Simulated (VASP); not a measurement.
## S: single point with LDA

The system is S.

```xyz
1
Lattice="0.0000 1.8690 1.8690 1.8690 0.0000 1.8690 1.8690 1.8690 0.0000" Properties=species:S:1:pos:R:3 pbc="T T T"
S     0.0000    0.0000    0.0000
```

This isn't the form of S at room conditions, which is orthorhombic, of S8 rings.

```yaml
Program: VASP 6.6.1
Task: single point
Functional: LDA
Potentials_or_basis: VASP PAW LDA potentials, release 64 (S)
Cutoff: 500 eV
k_mesh: 17 × 17 × 17
Occupations: fermi-dirac, width 0.05 eV
Spin: no spin polarisation
```

```yaml
Pressure: 14.9 GPa
Band_gap_on_the_k_mesh: zero (bands 3 and 4 overlap by 7.65 eV)
```

Levels at points of the mesh, in eV from the Fermi level:
| k point | band 1 | band 2 | band 3 | band 4 | band 5 | band 6 | band 7 | band 8 |
| --- | --- | --- | --- | --- | --- | --- | --- | --- |
| (0.00, 0.00, 0.00) | -18.80 | 4.35 | 4.35 | 4.35 | 12.20 | 12.20 | 12.20 | 17.59 |

Run time: 10 s on 1 thread of Intel Xeon 8481C, with other jobs on the host, peak memory 0.12 GiB.

Caveat: the cell stands under pressure.
